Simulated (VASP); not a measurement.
A run of VASP 6.6.1:

The input INCAR:

```
ALGO = Normal ; EDIFF = 1E-6
ENCUT = 600 ; GGA = PS
GGA_COMPAT = False ; ISIF = 2
ISMEAR = -1 ; LASPH = True
LCHARG = False ; LREAL = False
LWAVE = False ; NBANDS = 18
NELM = 120 ; PREC = Accurate
SIGMA = 0.15
```

Contents of KPOINTS:

```
k-points
0
Gamma
  14 14 14
```

The input POSCAR:

```
GaNi
1.0
    2.8744257545      0.0000000000      0.0000000000
    0.0000000000      2.8744257545      0.0000000000
    0.0000000000      0.0000000000      2.8744257545
Ga Ni
1 1
Direct
    0.0000000000      0.0000000000      0.0000000000
    0.5000000000      0.5000000000      0.5000000000
```

Potentials or basis: VASP PAW PBE potentials, release 64 (Ga_d, Ni).

Command:

```bash
$ cat potpaw_PBE.64/Ga_d/POTCAR potpaw_PBE.64/Ni/POTCAR > POTCAR
$ mpirun -np 1 vasp_std > vasp.out
```

Hardware: 1 thread of Intel(R) Xeon(R) Processor (Emerald Rapids) (shared host).

**Question.** Estimate the wall time of this run.

**Answer.** Run time: 33 s on 1 thread of Intel(R) Xeon(R) Processor (Emerald Rapids), with other jobs on the host, peak memory 0.19 GiB. Counts: scf iterations 12, k points 120.
